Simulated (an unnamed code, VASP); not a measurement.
# Sr2AlO in VASP and in the unnamed code

```
Sr Al O
1.0
     3.52871    0.00000    0.00000
    -1.76436    3.05595    0.00000
     0.00000    0.00000    8.60101
Sr Al O
2 1 1
Direct
  0.00000 0.00000 0.71835
  0.00000 0.00000 0.28165
  0.00000 0.00000 0.00000
  0.00000 0.00000 0.50000
```

Alike in both runs: task relaxation of cell and atoms; functional PBE; k mesh 6 × 6 × 2; occupations gaussian, width 0.1 eV; no spin polarisation.

|  | VASP | unnamed code |
| --- | --- | --- |
| version | VASP 6.6.1 | unnamed code |
| potentials or method | VASP PAW PBE potentials, release 64 (Sr_sv, Al, O_h), cutoff 910 eV | scalar-relativistic, plane waves, PAW |
| valence electrons in the cell | 29 | 29 |

|  | VASP | unnamed code | unnamed code less VASP |
| --- | --- | --- | --- |
| gap on the k mesh at the Fermi level, each at its own relaxed structure (eV) | none | none | - |
| relaxed volume (Å³/atom) | 35.99 | 40.93 | +4.935 |
| relaxed cell length with the largest relative difference (Å) | 3.970 | 4.178 | +0.2082 |

A gap of «none» marks a metal or a gap that the smearing closes. One of these differences is far larger than is usual between the two programs; its cause wasn't traced.

The k mesh is coarse, so the values compare programs but aren't converged. Noted on VASP's run: the cutoff is short for stress, so the pressure is rough; the volume moved by over 15 %.

Time and hardware:

|  | VASP | unnamed code |
| --- | --- | --- |
| wall time | not given | 31 s |
| run on | 1 core | 1 thread |
| processor | Intel Xeon 6975P-C (Granite Rapids) | Arm Neoverse V1 |
| launch command | `mpirun -np 1 vasp_std > vasp.out` | `dft run input.yaml --threads 1 --pin off --max-ram 2560MiB --backend cpu --events-out ev --progress --plain --runs-dir out` |

Each time is that of a single run on a host shared with other jobs, which can slow it. The unnamed code's time covers its whole relaxation, of 13 steps. The unnamed code was a development build.
